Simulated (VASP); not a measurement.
# Si in VASP: further runs, part 2 of 2

VASP 6.6.1. The steps go on from the part before.

## 3. Relaxation of cell and atoms, PBE

This run uses another cell than the first one, of 20.16 Å³/atom.

File INCAR:

```
SYSTEM = Si
PREC = Accurate
ENCUT = 600
EDIFF = 1E-6
ISMEAR = 0
SIGMA = 0.02
LREAL = .False.
LASPH = .True.
NELM = 100
ALGO = Normal
ISIF = 3
LWAVE = .False.
LCHARG = .False.
GGA = PE
IBRION = 2
NSW = 100
EDIFFG = -0.05
ISYM = 0
```

File KPOINTS:

```
regular mesh
0
Gamma
  8 8 8
  0 0 0
```

File POSCAR:

```
Si
1.0
    0.0000000000      2.7218511900      2.7218511900
    2.7218511900      0.0000000000      2.7218511900
    2.7218511900      2.7218511900      0.0000000000
Si
2
Direct
    0.7500000000      0.7500000000      0.7500000000
    0.5000000000      0.5000000000      0.5000000000
```

Potentials or basis: VASP PAW PBE potentials, release 64 (Si).

Started as:

```sh
> cat potpaw_PBE.64/Si/POTCAR > POTCAR
> mpirun -np 1 vasp_std > vasp.out
```

OUTCAR:

```text
SYSTEM = Si
   PREC = Accurate
   ENCUT = 600
   EDIFF = 1E-6
   ISMEAR = 0
   LREAL = .False.
   LASPH = .True.
   NELM = 100
   ISIF = 3
   GGA = PE
   IBRION = 2
   NSW = 100
   EDIFFG = -0.05
   ISYM = 0

 ion  position               nearest neighbor table
   1  0.750  0.750  0.750-   2 2.36   2 2.36   2 2.36   2 2.36
   2  0.500  0.500  0.500-   1 2.36   1 2.36   1 2.36   1 2.36

IMPORTANT INFORMATION: All symmetrisations will be switched off!
NOSYMM: (Re-)initialisation of all symmetry stuff for point group C_1.

----------------------------------------------------------------------------------------

                                     Primitive cell

  volume of cell :      40.3295

  direct lattice vectors                    reciprocal lattice vectors
     0.000000000  2.721851190  2.721851190    -0.183698507  0.183698507  0.183698507
     2.721851190  0.000000000  2.721851190     0.183698507 -0.183698507  0.183698507
     2.721851190  2.721851190  0.000000000     0.183698507  0.183698507 -0.183698507

  length of vectors
     3.849278868  3.849278868  3.849278868     0.318175147  0.318175147  0.318175147

  position of ions in fractional coordinates (direct lattice)
     0.750000000  0.750000000  0.750000000
     0.500000000  0.500000000  0.500000000

  ion indices of the primitive-cell ions
   primitive index   ion index
[... 133 lines left out ...]
  external PRESSURE =      12.7319035 kB  Pullay stress =       0.0000000 kB
[... 59 lines left out ...]
--------------------------------------- Ionic step        3  -------------------------------------------

 number of electron       8.0000000 magnetization

 Free energy of the ion-electron system (eV)
  ---------------------------------------------------
  ext. energy  EPLUGINS =         0.00000000
  ---------------------------------------------------
  free energy    TOTEN  =       -10.84619238 eV

  energy without entropy =      -10.84619238  energy(sigma->0) =      -10.84619238

 E-fermi :   5.7252     XC(G=0):  -9.3260

 val. band max:        5.6176304363   @ k =   0.0000   0.0000   0.0000
 cond. band min:       6.2680719228   @ k =   0.0000   0.3750   0.3750
 fundamental gap:      0.6504414865
 Fermi energy:         5.7251857586

 k-point     1 :       0.0000    0.0000    0.0000
  band No.  band energies     occupation
      1      -6.1973      2.00000
      2       5.6176      2.00000
      3       5.6176      2.00000
      4       5.6176      2.00000
      5       8.1739      0.00000
      6       8.1739      0.00000
      7       8.1739      0.00000
      8       8.7521      0.00000
[... 243 lines left out ...]
 k-point    24 :       0.1250    0.1250   -0.1250
  band No.  band energies     occupation
      1      -5.4691      2.00000
      2       2.4119      2.00000
      3       4.3286      2.00000
      4       4.3924      2.00000
      5       7.7626      0.00000
      6       9.2427      0.00000
      7      10.0447      0.00000
      8      10.3563      0.00000

 [... further k-points ...]

------------------------ aborting loop because EDIFF is reached ----------------------------------------

  FORCE on cell =-STRESS in cart. coord.  units (eV):
  Direction    XX          YY          ZZ          XY          YZ          ZX
  --------------------------------------------------------------------------------------
  -------------------------------------------------------------------------------------
  Total        0.0015213      0.0015210      0.0015210      0.0000062      0.0000063     -0.0000023
  in kB        0.0596134      0.0596006      0.0596016      0.0002414      0.0002463     -0.0000918
  external PRESSURE =       0.0596052 kB  Pullay stress =       0.0000000 kB
[... 17 lines left out ...]
  FREE ENERGIE OF THE ION-ELECTRON SYSTEM (eV)
  ---------------------------------------------------
  free  energy   TOTEN  =       -10.8461923806 eV

  energy  without entropy=      -10.8461923806  energy(sigma->0) =      -10.84619238

 reached required accuracy - stopping structural energy minimisation
```

OSZICAR:

```text
N       E                     dE             d eps       ncg     rms          rms(c)
DAV:   1     0.112710742401E+02    0.11271E+02   -0.37274E+03  4160   0.908E+02
DAV:   2    -0.107095979483E+02   -0.21981E+02   -0.21308E+02  6368   0.901E+01
[... 17 lines left out ...]
   2 F= -.10845211E+02 E0= -.10845211E+02  d E =-.119558E-02
       N       E                     dE             d eps       ncg     rms          rms(c)
DAV:   1    -0.108466724065E+02   -0.14614E-02   -0.19210E-02  5040   0.796E-01    0.133E-01
DAV:   2    -0.108463534189E+02    0.31899E-03   -0.26964E-04  5336   0.115E-01    0.802E-02
DAV:   3    -0.108461917554E+02    0.16166E-03   -0.35096E-04  5088   0.959E-02    0.266E-02
DAV:   4    -0.108461923806E+02   -0.62516E-06   -0.33770E-06  5680   0.167E-02
   3 F= -.10846192E+02 E0= -.10846192E+02  d E =-.217674E-02
```

Wall time 4.5 min (1 thread of Oxide Virtual Turin-like, shared host); peak memory 0.19 GiB.

Results:

* Free energy: -10.8462 eV
* Relaxed volume: 20.44 Å³/atom
* Relaxed cell: a = 3.867 Å, b = 3.867 Å, c = 3.867 Å, α = 60.00°, β = 60.00°, γ = 60.00°
* Space group after relaxing (to 0.1 Å): Fd-3m (No. 227)
* Energy gained by relaxing: 1.1 meV/atom
* Ionic steps: 3
* Pressure after relaxing: 0.0 GPa
* Band gap on the k mesh: 0.65 eV (least direct gap 2.56 eV)

The path:
```
step  energy change (eV)  largest force (eV/Å)  pressure (GPa)  volume (Å³)
   1              0.0000                0.0000            1.27        40.33
   2             -0.0012                0.0000           -0.81        41.27
   3             -0.0022                0.0000            0.01        40.89
```

Final structure:
```
Si
1.0
     0.00000    2.73434    2.73434
     2.73434    0.00000    2.73434
     2.73434    2.73434    0.00000
Si
2
Cartesian
  4.1015 4.1015 4.1015
  2.7343 2.7343 2.7343
```
